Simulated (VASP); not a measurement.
# Ge (Fd-3m) in VASP: settings compared

Ge is run at these levels: PBEsol, LDA; tasks: single point.

Everything below comes from runs of VASP 6.6.1. Logs are shortened: lines on timing, memory, paths and dates and some standing lists are left out, and cuts for length are marked.

## 1. The cell of the first run

The structure is cubic, space group Fd-3m (No. 227). The conventional cell has a = 5.676 Å, b = 5.676 Å, c = 5.676 Å, α = 90.00°, β = 90.00°, γ = 90.00°. Ge (site symmetry -43m) has 4 Ge at 2.46 Å within 3.2 Å.

## 2. Single point, PBEsol

File INCAR:

```
ALGO = Normal
EDIFF = 1E-6
ENCUT = 500
GGA = PS
GGA_COMPAT = False
ISIF = 2
ISMEAR = 0
LASPH = True
LCHARG = True
LELF = True
LREAL = False
LVHAR = True
LWAVE = False
NBANDS = 21
NELM = 120
PREC = Accurate
SIGMA = 0.1
```

File KPOINTS:

```
k-points
0
Gamma
  14 14 14
```

File POSCAR:

```
Ge
1.0
    0.0000000000      2.8378823294      2.8378823294
    2.8378823294      0.0000000000      2.8378823294
    2.8378823294      2.8378823294      0.0000000000
Ge
2
Direct
    0.7500000000      0.7500000000      0.7500000000
    0.5000000000      0.5000000000      0.5000000000
```

Potentials or basis: VASP PAW PBE potentials, release 64 (Ge_d).

Command:

```bash
$ cat potpaw_PBE.64/Ge_d/POTCAR > POTCAR
$ mpirun -np 1 vasp_std > vasp.out
```

OUTCAR:

```text
EDIFF = 1E-6
   ENCUT = 500
   GGA = PS
   ISIF = 2
   ISMEAR = 0
   LASPH = True
   LREAL = False
   NELM = 120
   PREC = Accurate

 ion  position               nearest neighbor table
   1  0.750  0.750  0.750-   2 2.46   2 2.46   2 2.46   2 2.46
   2  0.500  0.500  0.500-   1 2.46   1 2.46   1 2.46   1 2.46

  LATTYP: Found a face centered cubic cell.
 ALAT       =     5.6757646588

  Lattice vectors:

 A1 = (   0.0000000000,   2.8378823294,   2.8378823294)
 A2 = (   2.8378823294,   0.0000000000,   2.8378823294)
 A3 = (   2.8378823294,   2.8378823294,   0.0000000000)

Analysis of symmetry for initial positions (statically):
=====================================================================
 Subroutine PRICEL returns:
 Original cell was already a primitive cell.

 Routine SETGRP: Setting up the symmetry group for a
 face centered cubic supercell.

 Subroutine GETGRP returns: Found 48 space group operations
 (whereof 24 operations were pure point group operations)
 out of a pool of 48 trial point group operations.

The static configuration has the point symmetry T_d .
 The point group associated with its full space group is O_h .

Analysis of symmetry for dynamics (positions and initial velocities):
=====================================================================
 Subroutine PRICEL returns:
 Original cell was already a primitive cell.

 Routine SETGRP: Setting up the symmetry group for a
 face centered cubic supercell.

 Subroutine GETGRP returns: Found 48 space group operations
 (whereof 24 operations were pure point group operations)
 out of a pool of 48 trial point group operations.

The dynamic configuration has the point symmetry T_d .
 The point group associated with its full space group is O_h .

 Subroutine INISYM returns: Found 48 space group operations
 (whereof 24 operations are pure point group operations),
 and found     1 'primitive' translations

----------------------------------------------------------------------------------------

                                     Primitive cell

  volume of cell :      45.7102

  direct lattice vectors                    reciprocal lattice vectors
     0.000000000  2.837882329  2.837882329    -0.176187714  0.176187714  0.176187714
     2.837882329  0.000000000  2.837882329     0.176187714 -0.176187714  0.176187714
     2.837882329  2.837882329  0.000000000     0.176187714  0.176187714 -0.176187714

  length of vectors
     4.013371679  4.013371679  4.013371679     0.305166072  0.305166072  0.305166072

  position of ions in fractional coordinates (direct lattice)
     0.750000000  0.750000000  0.750000000
     0.500000000  0.500000000  0.500000000

  ion indices of the primitive-cell ions
   primitive index   ion index
                 1           1
                 2           2

----------------------------------------------------------------------------------------

 KPOINTS: k-points

Automatic generation of k-mesh.
 Grid dimensions read from file:
 generate k-points for:   14   14   14

 Generating k-lattice:

  Cartesian coordinates                     Fractional coordinates (reciprocal lattice)
    -0.012584837  0.012584837  0.012584837     0.071428571  0.000000000  0.000000000
     0.012584837 -0.012584837  0.012584837     0.000000000  0.071428571  0.000000000
     0.012584837  0.012584837 -0.012584837     0.000000000  0.000000000  0.071428571

  Length of vectors
     0.021797577  0.021797577  0.021797577

  Shift w.r.t. Gamma in fractional coordinates (k-lattice)
     0.000000000  0.000000000  0.000000000

 Subroutine IBZKPT returns following result:
 ===========================================

 Found    104 irreducible k-points:

 Following reciprocal coordinates:
            Coordinates               Weight
  0.000000  0.000000  0.000000      1.000000
  0.071429  0.000000  0.000000      8.000000
  0.142857  0.000000  0.000000      8.000000
  0.214286  0.000000  0.000000      8.000000
  0.285714  0.000000  0.000000      8.000000
  0.357143  0.000000  0.000000      8.000000
[... 16 lines left out ...]
  0.214286  0.142857  0.000000     24.000000
  0.285714  0.142857  0.000000     24.000000
 [... further k-points ...]
   k-points           NKPTS =    104   k-points in BZ     NKDIM =    104   number of bands    NBANDS=     21
   number of dos      NEDOS =    301   number of ions     NIONS =      2
   total plane-waves  NPLWV =  27000
   dimension x,y,z NGX =    30 NGY =   30 NGZ =   30
   dimension x,y,z NGXF=    60 NGYF=   60 NGZF=   60
   ions per type =               2
   NGX,Y,Z   is equivalent  to a cutoff of  12.43, 12.43, 12.43 a.u.
   NGXF,Y,Z  is equivalent  to a cutoff of  24.85, 24.85, 24.85 a.u.
 SYSTEM =  unknown system
   PREC   = accura    normal or accurate (medium, high low for compatibility)
   ISTART =      0    job   : 0-new  1-cont  2-samecut
   ICHARG =      2    charge: 1-file 2-atom 10-const
   ISPIN  =      1    spin polarized calculation?
   LNONCOLLINEAR =      F non collinear calculations
   LSORBIT =      F    spin-orbit coupling
   LASPH  =      T    aspherical Exc in radial PAW
   ENCUT  =  500.0 eV  36.75 Ry    6.06 a.u.   7.32  7.32  7.32*2*pi/ulx,y,z
   NELM   =    120;   NELMIN=  2; NELMDL= -5     # of ELM steps
   EDIFF  = 0.1E-05   stopping-criterion for ELM
   LREAL  =      F    real-space projection
   EDIFFG = 0.1E-04   stopping-criterion for IOM
   NSW    =      0    number of steps for IOM
   IBRION =     -1    ionic relax: 0-MD 1-quasi-New 2-CG
   NFREE  =      0    steps in history (QN), initial steepest desc. (CG)
   ISIF   =      2    stress and relaxation
   ISYM   =      2    0-nonsym 1-usesym 2-fastsym
   POTIM  = 0.5000    time-step for ionic-motion
   TEBEG  =    0.0;   TEEND  =   0.0 temperature during run
   PSTRESS=    0.0 pullay stress
   NELECT =      28.0000    total number of electrons
   NUPDOWN=      -1.0000    fix difference up-down
   EMIN   =  10.00;   EMAX   =-10.00  energy-range for DOS
   EFERMI =   0.00;   METHOD = LEGACY
   ISMEAR =     0;   SIGMA  =   0.10  broadening in eV -4-tet -1-fermi 0-gaus
   EFERMI_NEDOS =   21; number of points for ismear=-14 and -15
   IALGO  =     38    algorithm
   IMIX   =      4    mixing-type and parameters
     AMIX     =   0.40;   BMIX     =  1.00
     AMIX_MAG =   1.60;   BMIX_MAG =  1.00
  volume/ion in A,a.u.               =      22.86       154.23
  Fermi-wavevector in a.u.,A,eV,Ry     =   1.390347  2.627374 26.300934  1.933064
  Thomas-Fermi vector in A             =   2.514291
   LORBIT       =      0    0 simple, 1 ext, 2 COOP (PROOUT), +10 PAW based schemes
   GGA     = PS    functional components
   LHFCALC =     F    Hartree Fock is set to
   AEXX    =    0.0000 exact exchange contribution
   IVDW    =     0    specifies the selected vdW correction
   LEPSILON=     F    determine dielectric tensor
   LRPA    =     F    only Hartree local field effects (RPA)
 non-spin polarized calculation
 Gauss-broadening in eV      SIGMA  =   0.10
  energy-cutoff  :      500.00
  volume of cell :       45.71
 maximum number of plane-waves:      1211
 NGX is ok and might be reduce to    30
   NGX = 15   NGY = 15   NGZ = 15

 number of electron      28.0000014 magnetization

 Free energy of the ion-electron system (eV)
  ---------------------------------------------------
  ext. energy  EPLUGINS =         0.00000000
  ---------------------------------------------------
  free energy    TOTEN  =        -9.87432918 eV

  energy without entropy =       -9.87409510  energy(sigma->0) =       -9.87421214

 E-fermi :   4.7867     XC(G=0): -10.0839

 val. band max:        4.7689159837   @ k =   0.0000   0.0000   0.0000
 cond. band min:       4.8628371765   @ k =   0.5000   0.0000   0.0000
 fundamental gap:      0.0939211928
 Fermi energy:         4.7866818809

 k-point     1 :       0.0000    0.0000    0.0000
  band No.  band energies     occupation
      1     -19.9801      2.00000
      2     -19.9801      2.00000
      3     -19.9801      2.00000
      4     -19.9442      2.00000
      5     -19.9442      2.00000
      6     -19.7372      2.00000
[... 13 lines left out ...]
     20      14.2238      0.00000
     21      14.2238      0.00000

 k-point     2 :       0.0714    0.0000    0.0000
  band No.  band energies     occupation
      1     -19.9833      2.00000
      2     -19.9833      2.00000
      3     -19.9793      2.00000
      4     -19.9399      2.00000
      5     -19.9399      2.00000
      6     -19.7426      2.00000
[... 13 lines left out ...]
     20      13.7368      0.00000
     21      13.7368      0.00000

 k-point     3 :       0.1429    0.0000    0.0000
  band No.  band energies     occupation
      1     -19.9896      2.00000
      2     -19.9896      2.00000
      3     -19.9769      2.00000
      4     -19.9306      2.00000
      5     -19.9306      2.00000
      6     -19.7513      2.00000
[... 13 lines left out ...]
     20      13.1781      0.00000
     21      13.1781      0.00000

 k-point     4 :       0.2143    0.0000    0.0000
  band No.  band energies     occupation
      1     -19.9955      2.00000
      2     -19.9955      2.00000
      3     -19.9734      2.00000
      4     -19.9206      2.00000
      5     -19.9206      2.00000
      6     -19.7593      2.00000
[... 13 lines left out ...]
     20      12.9667      0.00000
     21      12.9667      0.00000

 k-point     5 :       0.2857    0.0000    0.0000
  band No.  band energies     occupation
      1     -19.9998      2.00000
      2     -19.9998      2.00000
      3     -19.9696      2.00000
      4     -19.9124      2.00000
      5     -19.9124      2.00000
      6     -19.7654      2.00000
[... 13 lines left out ...]
     20      13.2319      0.00000
     21      13.2319      0.00000
[... 382 lines left out ...]
     20      13.0066      0.00000
     21      13.5546      0.00000

 k-point    22 :       0.1429    0.1429    0.0000
  band No.  band energies     occupation
      1     -19.9881      2.00000
      2     -19.9872      2.00000
      3     -19.9872      2.00000
      4     -19.9328      2.00000
      5     -19.9155      2.00000
      6     -19.7778      2.00000
[... 13 lines left out ...]
     20      12.5214      0.00000
     21      14.5688      0.00000

 k-point    23 :       0.2143    0.1429    0.0000
  band No.  band energies     occupation
      1     -19.9963      2.00000
      2     -19.9914      2.00000
      3     -19.9823      2.00000
      4     -19.9253      2.00000
      5     -19.9037      2.00000
      6     -19.7906      2.00000
[... 13 lines left out ...]
     20      13.2980      0.00000
     21      14.4763      0.00000

 k-point    24 :       0.2857    0.1429    0.0000
  band No.  band energies     occupation
      1     -20.0044      2.00000
      2     -19.9963      2.00000
      3     -19.9744      2.00000
      4     -19.9163      2.00000
      5     -19.8932      2.00000
      6     -19.8004      2.00000
[... 13 lines left out ...]
     20      13.9191      0.00000
     21      14.5085      0.00000

 [... further k-points ...]
[... 5 lines left out ...]
  --------------------------------------------------------------------------------------
  -------------------------------------------------------------------------------------
  Total       -0.1367523     -0.1367523     -0.1367523      0.0000000      0.0000000     -0.0000000
  in kB       -4.7932706     -4.7932706     -4.7932706      0.0000000      0.0000000     -0.0000000
  external PRESSURE =      -4.7932706 kB  Pullay stress =       0.0000000 kB

 VOLUME and BASIS-vectors are now :
 -----------------------------------------------------------------------------
  energy-cutoff  :      500.00
  volume of cell :       45.71
      direct lattice vectors                 reciprocal lattice vectors
     0.000000000  2.837882329  2.837882329    -0.176187714  0.176187714  0.176187714
     2.837882329  0.000000000  2.837882329     0.176187714 -0.176187714  0.176187714
     2.837882329  2.837882329  0.000000000     0.176187714  0.176187714 -0.176187714

 POSITION                                       TOTAL-FORCE (eV/Angst)
 -----------------------------------------------------------------------------------
      4.25682      4.25682      4.25682         0.000000      0.000000      0.000000
      2.83788      2.83788      2.83788        -0.000000     -0.000000     -0.000000
 -----------------------------------------------------------------------------------
    total drift:                                0.000000     -0.000000      0.000000

  FREE ENERGIE OF THE ION-ELECTRON SYSTEM (eV)
  ---------------------------------------------------
  free  energy   TOTEN  =        -9.8743291751 eV

  energy  without entropy=       -9.8740951012  energy(sigma->0) =       -9.87421214
```

Wall time 2 min (1 thread of Intel Xeon 8481C, shared host); peak memory 0.21 GiB.

Results:

```yaml
Free_energy: -9.8743 eV
Pressure: -0.5 GPa
Band_gap_on_the_k_mesh: zero (filled and empty bands touch)
```

Caveat: semilocal functionals underestimate gaps, and a narrow one can read as zero; the PAW data sets were made with another functional, which shifts forces and pressure a little.

## 3. Single point, LDA

File INCAR:

```
PREC = Accurate
ENCUT = 500
EDIFF = 1E-6
ISMEAR = 0
SIGMA = 0.1
LREAL = False
LASPH = True
NELM = 120
ALGO = Normal
ISIF = 2
LWAVE = False
LCHARG = True
LELF = True
LVHAR = True
NBANDS = 21
GGA_COMPAT = False
```

File KPOINTS:

```
regular mesh
0
Gamma
  14 14 14
```

POSCAR is that of step 2.

Potentials or basis: VASP PAW LDA potentials, release 64 (Ge_d).

Command:

```bash
$ cat potpaw_LDA.64/Ge_d/POTCAR > POTCAR
$ mpirun -np 1 vasp_std > vasp.out
```

Wall time 95 s (1 thread of Intel Xeon 8481C, shared host); peak memory 0.2 GiB.

Results (log left out):

| Quantity | Value |
| --- | --- |
| Free energy | -10.3851 eV |
| Pressure | -1.8 GPa |
| Band gap on the k mesh | zero (filled and empty bands touch) |

Levels at points of the mesh, in eV from the Fermi level:
| k point | band 11 | band 12 | band 13 | band 14 | band 15 | band 16 | band 17 | band 18 |
| --- | --- | --- | --- | --- | --- | --- | --- | --- |
| (0.00, 0.00, 0.00) | -12.73 | -0.22 | 0.01 | 0.01 | 0.01 | 2.53 | 2.53 | 2.53 |
| (0.50, 0.00, 0.00) | -10.66 | -7.59 | -1.38 | -1.38 | 0.04 | 3.72 | 3.72 | 6.97 |
| (0.50, 0.50, 0.00) | -8.88 | -8.88 | -3.04 | -3.04 | 0.68 | 0.68 | 9.34 | 9.34 |

Caveat: semilocal functionals underestimate gaps, and a narrow one can read as zero.

The gap in the log of VASP goes by the Fermi energy; the results here count the filled bands.